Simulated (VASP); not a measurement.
# ZrSeS (P3m1) in VASP: a series of runs, part 2 of 2

VASP 6.6.1. The steps go on from the part before.

## 3. Single point, LDA

This run uses another cell than the first one, of 25.31 Å³/atom, 1.020 times its volume.

File INCAR:

```
SYSTEM = ZrSeS
PREC = Accurate ; ENCUT = 500
EDIFF = 1E-6 ; ISMEAR = 0
SIGMA = 0.01 ; LREAL = .False.
LASPH = .True. ; NELM = 120
ALGO = Normal ; ISIF = 2
LWAVE = .False. ; LCHARG = .False.
GGA = CA ; NBANDS = 19
GGA_COMPAT = .False.
```

File KPOINTS:

```
Automatic mesh
0
Gamma
  5 5 3
  0 0 0
```

File POSCAR:

```
ZrSeS
1.0
    3.7500240000      0.0000000000      0.0000000000
   -1.8750120000      3.2476160000      0.0000000000
    0.0000000000      0.0000000000      6.2348210000
Zr Se S
1 1 1
Direct
    0.6666666667      0.3333333333      0.0125100000
    0.3333333333      0.6666666667      0.7533780000
    0.0000000000      0.0000000000      0.2341120000
```

Potentials or basis: VASP PAW LDA potentials, release 64 (Zr_sv, Se, S).

Run with:

```
$ cat potpaw_LDA.64/Zr_sv/POTCAR potpaw_LDA.64/Se/POTCAR potpaw_LDA.64/S/POTCAR > POTCAR
$ mpirun -np 1 vasp_std > vasp.out
```

OUTCAR:

```text
SYSTEM = ZrSeS
   PREC = Accurate
   ENCUT = 500
   EDIFF = 1E-6
   ISMEAR = 0
   LREAL = .False.
   LASPH = .True.
   NELM = 120
   ISIF = 2
   GGA = CA

 ion  position               nearest neighbor table
   1  0.667  0.333  0.013-   3 2.57   3 2.57   3 2.57   2 2.70   2 2.70   2 2.70
   2  0.333  0.667  0.753-   1 2.70   1 2.70   1 2.70
   3  0.000  0.000  0.234-   1 2.57   1 2.57   1 2.57

  LATTYP: Found a hexagonal cell.
 ALAT       =     3.7500240000
 C/A-ratio  =     1.6626082926

  Lattice vectors:
[... 441 lines left out ...]

  FORCE on cell =-STRESS in cart. coord.  units (eV):
  Direction    XX          YY          ZZ          XY          YZ          ZX
  --------------------------------------------------------------------------------------
  -------------------------------------------------------------------------------------
  Total       -2.1083334     -2.1083334     -1.5944137      0.0000000     -0.0000000     -0.0000000
  in kB      -44.4863906    -44.4863893    -33.6425485      0.0000000     -0.0000000     -0.0000000
  external PRESSURE =     -40.8717762 kB  Pullay stress =       0.0000000 kB

 VOLUME and BASIS-vectors are now :
 -----------------------------------------------------------------------------
  energy-cutoff  :      500.00
  volume of cell :       75.93
      direct lattice vectors                 reciprocal lattice vectors
     3.750024000  0.000000000  0.000000000     0.266664960  0.153959089  0.000000000
    -1.875012000  3.247616000  0.000000000     0.000000000  0.307918178  0.000000000
     0.000000000  0.000000000  6.234821000     0.000000000  0.000000000  0.160389528

 POSITION                                       TOTAL-FORCE (eV/Angst)
 -----------------------------------------------------------------------------------
      1.87501      1.08254      0.07800        -0.000000      0.000000      0.069335
     -0.00000      2.16508      4.69718         0.000000      0.000000      0.252791
      0.00000      0.00000      1.45965        -0.000000     -0.000000     -0.322125
 -----------------------------------------------------------------------------------
    total drift:                               -0.000000      0.000000      0.000253

  FREE ENERGIE OF THE ION-ELECTRON SYSTEM (eV)
  ---------------------------------------------------
  free  energy   TOTEN  =       -22.3997049441 eV

  energy  without entropy=      -22.3997049441  energy(sigma->0) =      -22.39970494
```

OSZICAR:

```text
N       E                     dE             d eps       ncg     rms          rms(c)
DAV:   1     0.158456170483E+03    0.15846E+03   -0.11637E+04   456   0.112E+03
DAV:   2    -0.130430960081E+02   -0.17150E+03   -0.16866E+03   607   0.280E+02
DAV:   3    -0.240793812271E+02   -0.11036E+02   -0.10985E+02   757   0.593E+01
DAV:   4    -0.243587765070E+02   -0.27940E+00   -0.27864E+00   612   0.888E+00
DAV:   5    -0.243692979154E+02   -0.10521E-01   -0.10520E-01   662   0.141E+00    0.144E+01
DAV:   6    -0.224982588777E+02    0.18710E+01   -0.56518E+00   490   0.131E+01    0.640E+00
DAV:   7    -0.224137333051E+02    0.84526E-01   -0.45116E-01   557   0.373E+00    0.321E+00
DAV:   8    -0.224008476458E+02    0.12886E-01   -0.89158E-02   567   0.162E+00    0.460E-01
DAV:   9    -0.223997401886E+02    0.11075E-02   -0.98425E-03   518   0.645E-01    0.368E-01
DAV:  10    -0.223997501365E+02   -0.99479E-05   -0.14563E-03   548   0.265E-01    0.186E-01
DAV:  11    -0.223997028649E+02    0.47272E-04   -0.12263E-04   518   0.728E-02    0.461E-02
DAV:  12    -0.223997055242E+02   -0.26593E-05   -0.33568E-05   529   0.339E-02    0.187E-02
DAV:  13    -0.223997049441E+02    0.58019E-06   -0.19109E-06   422   0.774E-03
   1 F= -.22399705E+02 E0= -.22399705E+02  d E =-.766039E-90
```

stdout:

```text
POSCAR found type information on POSCAR ZrSeS
 POSCAR found :  3 types and       3 ions
 scaLAPACK will be used
 LDA part: xc-table for (Slater(with rela. corr.)+CA(PZ))
 , standard interpolation
 POSCAR, INCAR and KPOINTS ok, starting setup
 FFT: planning ... GRIDC
 FFT: planning ... GRID_SOFT
 FFT: planning ... GRID
 WAVECAR not read
 entering main loop
```

It took 6.3 s on 1 thread of Intel Xeon 6975P-C (Granite Rapids), shared host; peak memory 0.16 GiB.

What came out:

| Quantity | Value |
| --- | --- |
| Free energy | -22.3997 eV |
| Pressure | -4.1 GPa |
| Largest force | 0.322 eV/Å |
| Band gap on the k mesh | 0.63 eV, indirect (least direct gap 1.14 eV) |

Forces on the atoms (eV/Å):
```
Zr   0.000  0.000  0.069
Se   0.000  0.000  0.253
S    0.000  0.000 -0.322
```

Stress tensor (GPa, compression positive):
```
-4.45  0.00  0.00
 0.00 -4.45  0.00
 0.00  0.00 -3.36
```

Levels at points of the mesh, in eV from the valence-band top:
```csv
k point,band 9,band 10,band 11,band 12,band 13,band 14,band 15,band 16
"(0.00, 0.00, 0.00)",-2.91,-0.22,0.00,0.00,1.14,1.14,1.83,4.58
```

A k mesh can miss the band edges.

## 4. Single point, LDA

This run uses another cell than the first one, of 25.82 Å³/atom, 1.041 times its volume.

File INCAR:

```
  PREC = Accurate
  ENCUT = 500
  EDIFF = 1E-6
  ISMEAR = 0
  SIGMA = 0.01
  LREAL = F
  LASPH = T
  NELM = 120
  ALGO = Normal
  ISIF = 2
  LWAVE = F
  LCHARG = F
  GGA = CA
  NBANDS = 19
  GGA_COMPAT = F
```

File KPOINTS:

```
Automatic mesh
0
Gamma
  5 5 3
```

File POSCAR:

```
ZrSeS
1.0
    3.7748593198      0.0000000000      0.0000000000
   -1.8874296599      3.2691240175      0.0000000000
    0.0000000000      0.0000000000      6.2761124086
Zr Se S
1 1 1
Direct
    0.6666666667      0.3333333333      0.0125100000
    0.3333333333      0.6666666667      0.7533780000
    0.0000000000      0.0000000000      0.2341120000
```

Run with:

```
$ cat potpaw_LDA.64/Zr_sv/POTCAR potpaw_LDA.64/Se/POTCAR potpaw_LDA.64/S/POTCAR > POTCAR
$ mpirun -np 1 vasp_std > vasp.out
```

Run time: 6.5 s. Hardware: 1 thread of Intel Xeon 6975P-C (Granite Rapids), shared host; peak memory 0.16 GiB.

The run converged. Its results:

```
Free energy            : -22.3546 eV
Pressure               : -5.5 GPa
Largest force          : 0.524 eV/Å
Band gap on the k mesh : 0.65 eV, indirect (least direct gap 1.15 eV)
```

Forces in eV/Å, atoms in the order of the input:
```
Zr   0.000  0.000  0.065
Se   0.000  0.000  0.459
S    0.000  0.000 -0.524
```

Stress tensor (GPa, compression positive):
```
-5.93  0.00  0.00
 0.00 -5.93  0.00
 0.00  0.00 -4.61
```

Levels at points of the mesh, in eV from the valence-band top:
| k point | band 10 | band 11 | band 12 | band 13 | band 14 | band 15 |
| --- | --- | --- | --- | --- | --- | --- |
| (0.00, 0.00, 0.00) | -0.21 | 0.00 | 0.00 | 1.15 | 1.15 | 1.82 |

A k mesh can miss the band edges. LDA gaps usually lie below the measured ones, often by a third to a half.

## 5. The runs side by side

| cell | gap on the mesh (eV) | pressure (GPa) | largest force (eV/Å) |
| --- | --- | --- | --- |
| a = 3.725, b = 3.725, c = 6.193 Å, angles 90.0, 90.0, 120.0°, 3 atoms | 0.61 | -2.5 | 0.10 |
| a = 3.750, b = 3.750, c = 6.235 Å, angles 90.0, 90.0, 120.0°, 3 atoms | 0.63 | -4.1 | 0.32 |
| a = 3.775, b = 3.775, c = 6.276 Å, angles 90.0, 90.0, 120.0°, 3 atoms | 0.65 | -5.5 | 0.52 |

Alike in all rows: task single point; level LDA; potentials or basis VASP PAW LDA potentials, release 64 (Zr_sv, Se, S); no spin polarisation; k mesh 5 × 5 × 3; cutoff (eV) 500; smearing gaussian 0.01 eV.

Absolute energies hang on the potentials; compare differences alone.
